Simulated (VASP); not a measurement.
A run of VASP 6.6.1 is set up as follows.

The input INCAR:

```
  PREC = Accurate
  ENCUT = 520
  EDIFF = 1E-6
  ISMEAR = 0
  SIGMA = 0.05
  LREAL = F
  LASPH = T
  NELM = 100
  ALGO = Normal
  ISIF = 2
  LWAVE = F
  LCHARG = T
  LDIPOL = T
  IDIPOL = 3
  DIPOL = 0.5 0.5 0.413
  GGA = PE
  IVDW = 12
  LELF = T
  LVHAR = T
  LVACPOTAV = T
  NBANDS = 48
```

File KPOINTS:

```
Automatic mesh
0
Gamma
  9 9 1
```

POSCAR

```
InSe
1.0
    4.0266103653      0.0000000000      0.0000000000
   -2.0133051827      3.4871468675      0.0000000000
    0.0000000000      0.0000000000     28.2707107737
Se In
4 4
Direct
    0.0000000000      0.0000000000      0.1591753400
    0.0000000000      0.0000000000      0.3496677344
    0.0000000000      0.2222222222      0.4755931145
    0.0000000000      0.2222222222      0.6660855089
    0.6666666667      0.3333333333      0.2049979902
    0.6666666667      0.3333333333      0.3038451596
    0.6666666667      0.5555555556      0.5214157648
    0.6666666667      0.5555555556      0.6202629341
```

Potentials or basis: VASP PAW PBE potentials, release 64 (Se, In_d).

The run is started by

```bash
$ cat potpaw_PBE.64/Se/POTCAR potpaw_PBE.64/In_d/POTCAR > POTCAR
$ mpirun -np 1 vasp_std > vasp.out
```

(1) Predict the largest force.

(2) Estimate the band gap on the k mesh.

## Answers

(1) 0.043 eV/Å.

(2) 1.16 eV (least direct gap 1.21 eV).

Caveat: the cell differs from its parent crystal (layers slid over each other); spin-orbit coupling is left out, which moves the levels of the heavy elements.

Run time: the PBE+D3(BJ) single point behind this (8 atoms in its input) took 16 min of wall time on one MPI rank of Intel Xeon (Emerald Rapids). The host was shared with other jobs.
